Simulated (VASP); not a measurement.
Crystal: CoO.

```
CELL_PARAMETERS angstrom
1.60222 0.92504 2.56647
-1.60222 0.92504 2.56647
0.00000 -1.85008 2.56647
ATOMIC_POSITIONS crystal
Co 0.99898 0.99898 0.99898
O 0.75102 0.75102 0.75102
```

Base run:

```yaml
Program: VASP 6.6.1
Functional: PBEsol
Potentials_or_basis: VASP PAW PBE potentials, release 64 (Co_sv, O)
Cutoff: 700 eV
k_mesh: 10 × 10 × 10
Occupations: fermi-dirac, width 0.05 eV
Spin: collinear spin, ferromagnetic start
Starting_moments: "[2.0, 0.0] μB"
Hubbard_terms: Co d U = 8.0 eV
```

Its results: pressure 10.9 GPa; net moment 3.00 μB per cell; site moments Co +2.74; O +0.11 μB; largest force 0.485 eV/Å.

**Question.** After a change of settings the same cell gave: pressure -8.8 GPa; net moment 2.78 μB per cell; site moments Co +2.33; O +0.30 μB; largest force 0.215 eV/Å. Which change was it?
A. functional from PBEsol to r2SCAN; cutoff from 700 eV to 770 eV; hubbard terms from Co d U = 8.0 eV to none
B. hubbard terms from Co d U = 8.0 eV to none; moments at the start from [2.0, 0.0] to [3.5, 0.0]
C. hubbard terms from Co d U = 8.0 eV to Co d U = 3.0 eV

**Answer.** B.

Caveats: the PAW data sets were made with another functional, which shifts forces and pressure a little; a cell with one magnetic atom can't hold antiferromagnetic order, which such compounds often take; the stress differs along the axes, from 8 to 16 GPa (at least some runs); the cell stands under tension (at least some runs).

Wall times with 2 atoms in the input: PBEsol+U single point (2 runs), 1.8 to 5 min each; PBEsol single point, 3.8 min; r2SCAN single point, 7.7 min. They ran on one MPI rank of Intel Xeon 6975P-C (Granite Rapids) or Intel Xeon Platinum 8259CL (Skylake/Cascade Lake). Launch command: `mpirun -np 1 vasp_std > vasp.out`. This isn't a like-for-like benchmark. The hosts were shared with other jobs, which can slow a run.
